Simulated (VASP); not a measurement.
InGa2N3, 6 atoms in the cell. The structure is orthorhombic, space group Cmmm (No. 65). The conventional cell has a = 4.926 Å, b = 8.272 Å, c = 3.822 Å, α = 90.00°, β = 90.00°, γ = 90.00°. Within 3.9 Å of In (site symmetry mmm) lie 10 N at 2.80 to 3.12 Å and 8 Ga at 3.07 Å and 2 In at 3.82 Å. Within 3.2 Å of Ga (site symmetry 2/m) lie 6 N at 2.39 to 2.41 Å and 2 Ga at 2.46 Å and 4 In at 3.07 Å. Within 3.1 Å of N (site symmetry m2m) lie 5 N at 2.33 to 2.87 Å and 4 Ga at 2.39 Å and 3 In at 2.80 Å. Within 3.2 Å of N (site symmetry mmm) lie 4 N at 2.33 Å and 4 Ga at 2.41 Å and 4 In at 3.12 Å. 

| Property | Result |
| --- | --- |
| Program | VASP 6.6.1 |
| Task | relaxation of cell and atoms |
| Functional | PBEsol |
| Potentials or basis | VASP PAW PBE potentials, release 64 (In_d, Ga_d, N) |
| Cutoff | 600 eV |
| k mesh | 6 × 6 × 6 |
| Occupations | fermi-dirac, width 0.03 eV |
| Spin | no spin polarisation |
| Dipole correction | no |
| Further INCAR settings | ALGO = Normal; EDIFF = 1e-06; IBRION = 2; EDIFFG = -0.01; NSW = 100; ISIF = 3 |

Potentials or basis: VASP PAW PBE potentials, release 64 (In_d, Ga_d, N).

Launch:

```sh
$ cat potpaw_PBE.64/In_d/POTCAR potpaw_PBE.64/Ga_d/POTCAR potpaw_PBE.64/N/POTCAR > POTCAR
$ mpirun -np 1 vasp_std > vasp.out
```

Hardware: 1 thread of Intel(R) Xeon(R) 6975P-C (Granite Rapids), on a shared host.

Task: How long does it take, and how much memory?

Result: It took 42 min on 1 thread of Intel(R) Xeon(R) 6975P-C (Granite Rapids) (shared host), peak memory 0.33 GiB. Counts: scf iterations 395, k points 52, ion steps 41.
